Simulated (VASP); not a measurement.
# Ge in VASP: notebook

Ge is run at these levels: PBEsol, PBE, HSE06; tasks: single point.

Program: VASP 6.6.1. These are calculated values, not measurements. Logs are shortened: lines on timing, memory, paths and dates and some standing lists are left out, and cuts for length are marked.

**The experiment to reproduce.**

From “Temperature-dependent photoluminescence in Ge: experiment and theory”, 2020, arxiv:2003.00143, for a bulk crystal of Ge at 0 K: band gap 0.744 eV (indirect).

How close the calculation comes is told below.

### 1 The cell of the first run

It takes space group Fd-3m (No. 227, cubic). Conventional cell: a = 5.658 Å, b = 5.658 Å, c = 5.658 Å, α = 90.00°, β = 90.00°, γ = 90.00°. Ge (site symmetry -43m) has 4 Ge at 2.45 Å within 3.2 Å.

### 2 Single point, PBEsol

INCAR

```
SYSTEM = Ge
ALGO = Normal
EDIFF = 1E-7
ENCUT = 520
GGA = PS
ISIF = 2
ISMEAR = -1
LASPH = .True.
LCHARG = .False.
LREAL = .False.
LWAVE = .False.
NBANDS = 21
NELM = 60
PREC = Accurate
SIGMA = 0.05
```

KPOINTS

```
k-points
0
Gamma
  6 6 6
  0 0 0
```

POSCAR

```
Ge
1.0
    0.0000000000      2.8289100000      2.8289100000
    2.8289100000      0.0000000000      2.8289100000
    2.8289100000      2.8289100000      0.0000000000
Ge
2
Direct
    0.7500000000      0.7500000000      0.7500000000
    0.5000000000      0.5000000000      0.5000000000
```

Potentials or basis: VASP PAW PBE potentials, release 64 (Ge_d).

Launch:

```
$ cat potpaw_PBE.64/Ge_d/POTCAR > POTCAR
$ mpirun -np 1 vasp_std > vasp.out
```

OUTCAR:

```text
SYSTEM = Ge
   EDIFF = 1E-7
   ENCUT = 520
   GGA = PS
   ISIF = 2
   ISMEAR = -1
   LASPH = .True.
   LREAL = .False.
   NELM = 60
   PREC = Accurate

 ion  position               nearest neighbor table
   1  0.750  0.750  0.750-   2 2.45   2 2.45   2 2.45   2 2.45
   2  0.500  0.500  0.500-   1 2.45   1 2.45   1 2.45   1 2.45

  LATTYP: Found a face centered cubic cell.
 ALAT       =     5.6578200000

  Lattice vectors:

 A1 = (   0.0000000000,   2.8289100000,   2.8289100000)
 A2 = (   2.8289100000,   0.0000000000,   2.8289100000)
 A3 = (   2.8289100000,   2.8289100000,   0.0000000000)

Analysis of symmetry for initial positions (statically):
=====================================================================
 Subroutine PRICEL returns:
 Original cell was already a primitive cell.

 Routine SETGRP: Setting up the symmetry group for a
 face centered cubic supercell.

 Subroutine GETGRP returns: Found 48 space group operations
 (whereof 24 operations were pure point group operations)
 out of a pool of 48 trial point group operations.

The static configuration has the point symmetry T_d .
 The point group associated with its full space group is O_h .

Analysis of symmetry for dynamics (positions and initial velocities):
=====================================================================
 Subroutine PRICEL returns:
 Original cell was already a primitive cell.

 Routine SETGRP: Setting up the symmetry group for a
 face centered cubic supercell.

 Subroutine GETGRP returns: Found 48 space group operations
 (whereof 24 operations were pure point group operations)
 out of a pool of 48 trial point group operations.

The dynamic configuration has the point symmetry T_d .
 The point group associated with its full space group is O_h .

 Subroutine INISYM returns: Found 48 space group operations
 (whereof 24 operations are pure point group operations),
 and found     1 'primitive' translations

----------------------------------------------------------------------------------------

                                     Primitive cell

  volume of cell :      45.2780

  direct lattice vectors                    reciprocal lattice vectors
     0.000000000  2.828910000  2.828910000    -0.176746521  0.176746521  0.176746521
     2.828910000  0.000000000  2.828910000     0.176746521 -0.176746521  0.176746521
     2.828910000  2.828910000  0.000000000     0.176746521  0.176746521 -0.176746521

  length of vectors
     4.000682889  4.000682889  4.000682889     0.306133954  0.306133954  0.306133954

  position of ions in fractional coordinates (direct lattice)
     0.750000000  0.750000000  0.750000000
     0.500000000  0.500000000  0.500000000

  ion indices of the primitive-cell ions
   primitive index   ion index
                 1           1
                 2           2

----------------------------------------------------------------------------------------

 KPOINTS: k-points

Automatic generation of k-mesh.
 Grid dimensions read from file:
 generate k-points for:    6    6    6

 Generating k-lattice:

  Cartesian coordinates                     Fractional coordinates (reciprocal lattice)
    -0.029457753  0.029457753  0.029457753     0.166666667  0.000000000  0.000000000
     0.029457753 -0.029457753  0.029457753     0.000000000  0.166666667  0.000000000
     0.029457753  0.029457753 -0.029457753     0.000000000  0.000000000  0.166666667

  Length of vectors
     0.051022326  0.051022326  0.051022326

  Shift w.r.t. Gamma in fractional coordinates (k-lattice)
     0.000000000  0.000000000  0.000000000

 Subroutine IBZKPT returns following result:
 ===========================================

 Found     16 irreducible k-points:

 Following reciprocal coordinates:
            Coordinates               Weight
  0.000000  0.000000  0.000000      1.000000
  0.166667  0.000000  0.000000      8.000000
  0.333333  0.000000  0.000000      8.000000
  0.500000  0.000000  0.000000      4.000000
  0.166667  0.166667  0.000000      6.000000
  0.333333  0.166667  0.000000     24.000000
[... 8 lines left out ...]
 -0.333333  0.333333  0.166667     24.000000
 -0.333333  0.500000  0.166667     12.000000
   k-points           NKPTS =     16   k-points in BZ     NKDIM =     16   number of bands    NBANDS=     21
   number of dos      NEDOS =    301   number of ions     NIONS =      2
   total plane-waves  NPLWV =  27000
   dimension x,y,z NGX =    30 NGY =   30 NGZ =   30
   dimension x,y,z NGXF=    60 NGYF=   60 NGZF=   60
   ions per type =               2
   NGX,Y,Z   is equivalent  to a cutoff of  12.47, 12.47, 12.47 a.u.
   NGXF,Y,Z  is equivalent  to a cutoff of  24.93, 24.93, 24.93 a.u.
 SYSTEM =  Ge
   PREC   = accura    normal or accurate (medium, high low for compatibility)
   ISTART =      0    job   : 0-new  1-cont  2-samecut
   ICHARG =      2    charge: 1-file 2-atom 10-const
   ISPIN  =      1    spin polarized calculation?
   LNONCOLLINEAR =      F non collinear calculations
   LSORBIT =      F    spin-orbit coupling
   LASPH  =      T    aspherical Exc in radial PAW
   ENCUT  =  520.0 eV  38.22 Ry    6.18 a.u.   7.44  7.44  7.44*2*pi/ulx,y,z
   NELM   =     60;   NELMIN=  2; NELMDL= -5     # of ELM steps
   EDIFF  = 0.1E-06   stopping-criterion for ELM
   LREAL  =      F    real-space projection
   EDIFFG = 0.1E-05   stopping-criterion for IOM
   NSW    =      0    number of steps for IOM
   IBRION =     -1    ionic relax: 0-MD 1-quasi-New 2-CG
   NFREE  =      0    steps in history (QN), initial steepest desc. (CG)
   ISIF   =      2    stress and relaxation
   ISYM   =      2    0-nonsym 1-usesym 2-fastsym
   POTIM  = 0.5000    time-step for ionic-motion
   TEBEG  =    0.0;   TEEND  =   0.0 temperature during run
   PSTRESS=    0.0 pullay stress
   NELECT =      28.0000    total number of electrons
   NUPDOWN=      -1.0000    fix difference up-down
   EMIN   =  10.00;   EMAX   =-10.00  energy-range for DOS
   EFERMI =   0.00;   METHOD = LEGACY
   ISMEAR =    -1;   SIGMA  =   0.05  broadening in eV -4-tet -1-fermi 0-gaus
   EFERMI_NEDOS =   21; number of points for ismear=-14 and -15
   IALGO  =     38    algorithm
   IMIX   =      4    mixing-type and parameters
     AMIX     =   0.40;   BMIX     =  1.00
     AMIX_MAG =   1.60;   BMIX_MAG =  1.00
  volume/ion in A,a.u.               =      22.64       152.78
  Fermi-wavevector in a.u.,A,eV,Ry     =   1.394756  2.635708 26.468033  1.945346
  Thomas-Fermi vector in A             =   2.518275
   LORBIT       =      0    0 simple, 1 ext, 2 COOP (PROOUT), +10 PAW based schemes
   GGA     = PS    functional components
   LHFCALC =     F    Hartree Fock is set to
   AEXX    =    0.0000 exact exchange contribution
   IVDW    =     0    specifies the selected vdW correction
   LEPSILON=     F    determine dielectric tensor
   LRPA    =     F    only Hartree local field effects (RPA)
 non-spin polarized calculation
  energy-cutoff  :      520.00
  volume of cell :       45.28
 maximum number of plane-waves:      1243
 NGX is ok and might be reduce to    30
   NGX = 15   NGY = 15   NGZ = 15

 number of electron      28.0000022 magnetization

 Free energy of the ion-electron system (eV)
  ---------------------------------------------------
  ext. energy  EPLUGINS =         0.00000000
  ---------------------------------------------------
  free energy    TOTEN  =        -9.82786076 eV

  energy without entropy =       -9.82589340  energy(sigma->0) =       -9.82687708

 E-fermi :   4.8944     XC(G=0): -10.1229

 val. band max:        4.8708950021   @ k =   0.0000   0.0000   0.0000
 cond. band min:       4.9916765120   @ k =   0.5000   0.0000   0.0000
 fundamental gap:      0.1207815099
 Fermi energy:         4.8943542748

 k-point     1 :       0.0000    0.0000    0.0000
  band No.  band energies     occupation
      1     -19.8893      2.00000
      2     -19.8893      2.00000
      3     -19.8893      2.00000
      4     -19.8529      2.00000
      5     -19.8529      2.00000
      6     -19.6407      2.00000
[... 13 lines left out ...]
     20      14.3461      0.00000
     21      14.3461      0.00000

 k-point     2 :       0.1667    0.0000    0.0000
  band No.  band energies     occupation
      1     -19.9013      2.00000
      2     -19.9013      2.00000
      3     -19.8850      2.00000
      4     -19.8354      2.00000
      5     -19.8354      2.00000
      6     -19.6578      2.00000
[... 13 lines left out ...]
     20      13.1700      0.00000
     21      13.1700      0.00000

 k-point     3 :       0.3333    0.0000    0.0000
  band No.  band energies     occupation
      1     -19.9115      2.00000
      2     -19.9115      2.00000
      3     -19.8762      2.00000
      4     -19.8162      2.00000
      5     -19.8162      2.00000
      6     -19.6721      2.00000
[... 13 lines left out ...]
     20      13.7950      0.00000
     21      13.7950      0.00000

 k-point     4 :       0.5000    0.0000    0.0000
  band No.  band energies     occupation
      1     -19.9139      2.00000
      2     -19.9139      2.00000
      3     -19.8716      2.00000
      4     -19.8107      2.00000
      5     -19.8107      2.00000
      6     -19.6754      2.00000
[... 13 lines left out ...]
     20      15.8924      0.00000
     21      16.0322      0.00000

 k-point     5 :       0.1667    0.1667    0.0000
  band No.  band energies     occupation
      1     -19.8989      2.00000
      2     -19.8989      2.00000
      3     -19.8984      2.00000
      4     -19.8371      2.00000
      5     -19.8152      2.00000
      6     -19.6919      2.00000
[... 13 lines left out ...]
     20      13.1096      0.00000
     21      14.8182      0.00000
[... 190 lines left out ...]
     20      16.3830      0.00000
     21      17.6580      0.00000

 k-point    14 :       0.5000    0.3333    0.1667
  band No.  band energies     occupation
      1     -19.9289      2.00000
      2     -19.9259      2.00000
      3     -19.8500      2.00000
      4     -19.7956      2.00000
      5     -19.7611      2.00000
      6     -19.7448      2.00000
[... 13 lines left out ...]
     20      14.7270      0.00000
     21      17.1792      0.00000

 k-point    15 :      -0.3333    0.3333    0.1667
  band No.  band energies     occupation
      1     -19.9390      2.00000
      2     -19.9287      2.00000
      3     -19.8278      2.00000
      4     -19.7774      2.00000
      5     -19.7547      2.00000
      6     -19.7466      2.00000
[... 13 lines left out ...]
     20      16.5987      0.00000
     21      16.7552      0.00000

 k-point    16 :      -0.3333    0.5000    0.1667
  band No.  band energies     occupation
      1     -19.9344      2.00000
      2     -19.9344      2.00000
      3     -19.8075      2.00000
      4     -19.8075      2.00000
      5     -19.7410      2.00000
      6     -19.7410      2.00000
[... 13 lines left out ...]
     20      15.8617      0.00000
     21      17.7602      0.00000

------------------------ aborting loop because EDIFF is reached ----------------------------------------

  FORCE on cell =-STRESS in cart. coord.  units (eV):
  Direction    XX          YY          ZZ          XY          YZ          ZX
  --------------------------------------------------------------------------------------
  -------------------------------------------------------------------------------------
  Total        0.1728625      0.1728625      0.1728625      0.0000000      0.0000000      0.0000000
  in kB        6.1167950      6.1167950      6.1167950      0.0000000      0.0000000      0.0000000
  external PRESSURE =       6.1167950 kB  Pullay stress =       0.0000000 kB

 VOLUME and BASIS-vectors are now :
 -----------------------------------------------------------------------------
  energy-cutoff  :      520.00
  volume of cell :       45.28
      direct lattice vectors                 reciprocal lattice vectors
     0.000000000  2.828910000  2.828910000    -0.176746521  0.176746521  0.176746521
     2.828910000  0.000000000  2.828910000     0.176746521 -0.176746521  0.176746521
     2.828910000  2.828910000  0.000000000     0.176746521  0.176746521 -0.176746521

 POSITION                                       TOTAL-FORCE (eV/Angst)
 -----------------------------------------------------------------------------------
      4.24336      4.24336      4.24336         0.000000     -0.000000     -0.000000
      2.82891      2.82891      2.82891        -0.000000      0.000000      0.000000
 -----------------------------------------------------------------------------------
    total drift:                                0.000000     -0.000000     -0.000000

  FREE ENERGIE OF THE ION-ELECTRON SYSTEM (eV)
  ---------------------------------------------------
  free  energy   TOTEN  =        -9.8278607588 eV

  energy  without entropy=       -9.8258934028  energy(sigma->0) =       -9.82687708
```

Run time: 25 s. Hardware: 1 thread of Intel Xeon Platinum 8488C (Sapphire Rapids), shared host; peak memory 0.16 GiB.

Results:

| Quantity | Value |
| --- | --- |
| Free energy | -9.8279 eV |
| Pressure | 0.6 GPa |
| Band gap on the k mesh | zero (filled and empty bands touch) |

Caveat: the PAW data sets were made with another functional, which shifts forces and pressure a little.

### 3 Single point, PBE (volume scaled by 1.02)

INCAR

```
SYSTEM = Ge
PREC = Accurate
ENCUT = 520
EDIFF = 1E-7
ISMEAR = -1
SIGMA = 0.05
LREAL = .FALSE.
LASPH = .TRUE.
NELM = 80
ALGO = Normal
ISIF = 2
LWAVE = .FALSE.
LCHARG = .FALSE.
GGA = PE
NBANDS = 21
```

KPOINTS

```
regular mesh
0
G
  8 8 8
  0 0 0
```

POSCAR

```
Ge
1.0
    0.0000000000      2.8476450493      2.8476450493
    2.8476450493      0.0000000000      2.8476450493
    2.8476450493      2.8476450493      0.0000000000
Ge
2
Direct
    0.7500000000      0.7500000000      0.7500000000
    0.5000000000      0.5000000000      0.5000000000
```

Potentials or basis: VASP PAW PBE potentials, release 64 (Ge_d).

Launch:

```
$ cat potpaw_PBE.64/Ge_d/POTCAR > POTCAR
$ mpirun -np 1 vasp_std > vasp.out
```

OUTCAR:

```text
SYSTEM = Ge
   PREC = Accurate
   ENCUT = 520
   EDIFF = 1E-7
   ISMEAR = -1
   LREAL = .FALSE.
   LASPH = .TRUE.
   NELM = 80
   ISIF = 2
   GGA = PE

 ion  position               nearest neighbor table
   1  0.750  0.750  0.750-   2 2.47   2 2.47   2 2.47   2 2.47
   2  0.500  0.500  0.500-   1 2.47   1 2.47   1 2.47   1 2.47

  LATTYP: Found a face centered cubic cell.
 ALAT       =     5.6952900986

  Lattice vectors:

 A1 = (   0.0000000000,   2.8476450493,   2.8476450493)
 A2 = (   2.8476450493,   0.0000000000,   2.8476450493)
 A3 = (   2.8476450493,   2.8476450493,   0.0000000000)

Analysis of symmetry for initial positions (statically):
=====================================================================
 Subroutine PRICEL returns:
 Original cell was already a primitive cell.

 Routine SETGRP: Setting up the symmetry group for a
 face centered cubic supercell.

 Subroutine GETGRP returns: Found 48 space group operations
 (whereof 24 operations were pure point group operations)
[... 161 lines left out ...]
  ---------------------------------------------------
  free energy    TOTEN  =        -9.01569063 eV

  energy without entropy =       -9.01490505  energy(sigma->0) =       -9.01529784

 E-fermi :   4.8129     XC(G=0):  -9.8294

 val. band max:        4.8033234271   @ k =   0.0000   0.0000   0.0000
 cond. band min:       4.9280502494   @ k =   0.5000   0.0000   0.0000
 fundamental gap:      0.1247268223
 Fermi energy:         4.8128886210

 k-point     1 :       0.0000    0.0000    0.0000
  band No.  band energies     occupation
      1     -19.9835      2.00000
      2     -19.9835      2.00000
      3     -19.9835      2.00000
      4     -19.9489      2.00000
      5     -19.9489      2.00000
      6     -19.7488      2.00000
[... 565 lines left out ...]
     20      15.7031      0.00000
     21      16.1584      0.00000

 [... further k-points ...]

------------------------ aborting loop because EDIFF is reached ----------------------------------------

  FORCE on cell =-STRESS in cart. coord.  units (eV):
  Direction    XX          YY          ZZ          XY          YZ          ZX
  --------------------------------------------------------------------------------------
  -------------------------------------------------------------------------------------
  Total        0.6152386      0.6152386      0.6152386      0.0000000      0.0000000      0.0000000
  in kB       21.3435485     21.3435485     21.3435485      0.0000000      0.0000000      0.0000000
  external PRESSURE =      21.3435485 kB  Pullay stress =       0.0000000 kB

 VOLUME and BASIS-vectors are now :
 -----------------------------------------------------------------------------
  energy-cutoff  :      520.00
  volume of cell :       46.18
      direct lattice vectors                 reciprocal lattice vectors
     0.000000000  2.847645049  2.847645049    -0.175583681  0.175583681  0.175583681
     2.847645049  0.000000000  2.847645049     0.175583681 -0.175583681  0.175583681
     2.847645049  2.847645049  0.000000000     0.175583681  0.175583681 -0.175583681

 POSITION                                       TOTAL-FORCE (eV/Angst)
 -----------------------------------------------------------------------------------
      4.27147      4.27147      4.27147         0.000000     -0.000000     -0.000000
      2.84765      2.84765      2.84765        -0.000000      0.000000      0.000000
 -----------------------------------------------------------------------------------
    total drift:                                0.000000     -0.000000      0.000000

  FREE ENERGIE OF THE ION-ELECTRON SYSTEM (eV)
  ---------------------------------------------------
  free  energy   TOTEN  =        -9.0156906284 eV

  energy  without entropy=       -9.0149050496  energy(sigma->0) =       -9.01529784
```

OSZICAR:

```text
N       E                     dE             d eps       ncg     rms          rms(c)
DAV:   1     0.193290147881E+03    0.19329E+03   -0.14676E+04  1385   0.360E+03
DAV:   2     0.188978852944E+02   -0.17439E+03   -0.16830E+03  1228   0.635E+02
DAV:   3    -0.817316272507E+01   -0.27071E+02   -0.26903E+02  1423   0.143E+02
DAV:   4    -0.908257402600E+01   -0.90941E+00   -0.90901E+00  1378   0.309E+01
DAV:   5    -0.909760469246E+01   -0.15031E-01   -0.15030E-01  1373   0.440E+00    0.312E+00
DAV:   6    -0.904267891884E+01    0.54926E-01   -0.21028E-02  1417   0.146E+00    0.185E+00
DAV:   7    -0.901378580337E+01    0.28893E-01   -0.45562E-02  1337   0.193E+00    0.145E-01
DAV:   8    -0.901545498659E+01   -0.16692E-02   -0.56904E-03  1363   0.914E-01    0.434E-02
DAV:   9    -0.901567147223E+01   -0.21649E-03   -0.25544E-04  1363   0.176E-01    0.140E-02
DAV:  10    -0.901568838975E+01   -0.16918E-04   -0.33291E-05  1411   0.637E-02    0.616E-03
DAV:  11    -0.901569056306E+01   -0.21733E-05   -0.53529E-06  1369   0.322E-02    0.183E-03
DAV:  12    -0.901569062840E+01   -0.65337E-07   -0.20422E-07  1118   0.573E-03
   1 F= -.90156906E+01 E0= -.90152978E+01  d E =-.785579E-03
```

It took 20 s on 1 thread of Intel Xeon Platinum 8488C (Sapphire Rapids), shared host; peak memory 0.17 GiB.

Results:

* Free energy: -9.0157 eV
* Pressure: 2.1 GPa
* Band gap on the k mesh: zero (filled and empty bands touch)

(Part 1 of 2 ends here.)
